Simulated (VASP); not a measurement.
Set up this calculation in VASP 6.6.1, as the native input.

- Task: single point
- Functional: PBE
- Dispersion: D3(BJ)
- Potentials or basis: VASP PAW PBE potentials, release 64 (Ga_d, Sb, H)
- Cutoff: 400 eV
- k mesh: 6 × 6 × 1
- Occupations: gaussian, width 0.05 eV
- Spin: no spin polarisation
- Dipole correction: yes
- Further INCAR settings: ALGO = Normal; EDIFF = 1e-06; NBANDS = 18; NELMDL = -8

The structure of GaSbH2 lies in POSCAR:

```
GaSbH2
1.0
    4.3491655207      0.0000000000      0.0000000000
   -2.1745827604      3.7664878262      0.0000000000
    0.0000000000      0.0000000000     18.7051453226
Ga Sb H
1 1 2
Direct
    0.3333333333      0.6666666667      0.2515428371
    0.6666666667      0.3333333333      0.2138449037
    0.0995622493      0.5497815216      0.3440307579
   -0.0995622493      0.4502184784      0.3440307579
```

The input as run:

INCAR

```
SYSTEM = GaSbH2
PREC = Accurate
ENCUT = 400
EDIFF = 1E-6
ISMEAR = 0
SIGMA = 0.05
LREAL = .FALSE.
LASPH = .TRUE.
NELM = 120
ALGO = Normal
ISIF = 2
LWAVE = .FALSE.
LCHARG = .FALSE.
LDIPOL = .TRUE.
IDIPOL = 3
DIPOL = 0.5 0.5 0.288
GGA = PE
IVDW = 12
NBANDS = 18
GGA_COMPAT = .FALSE.
NELMDL = -8
```

KPOINTS

```
Automatic mesh
0
G
  6 6 1
  0 0 0
```

Potentials or basis: VASP PAW PBE potentials, release 64 (Ga_d, Sb, H).

Launch:

```console
$ cat potpaw_PBE.64/Ga_d/POTCAR potpaw_PBE.64/Sb/POTCAR potpaw_PBE.64/H/POTCAR > POTCAR
$ mpirun -np 1 vasp_std > vasp.out
```

Results of the run:

```json
{"Largest force": "1.403 eV/Å", "Band gap on the k mesh": "0.52 eV (least direct gap 0.56 eV)", "Dispersion energy per atom": "-0.094 eV"}
```

Caveat: spin-orbit coupling is left out, which moves the levels of the heavy elements.

It took 72 s on 1 thread of Intel Xeon 8481C (shared host), peak memory 0.32 GiB.
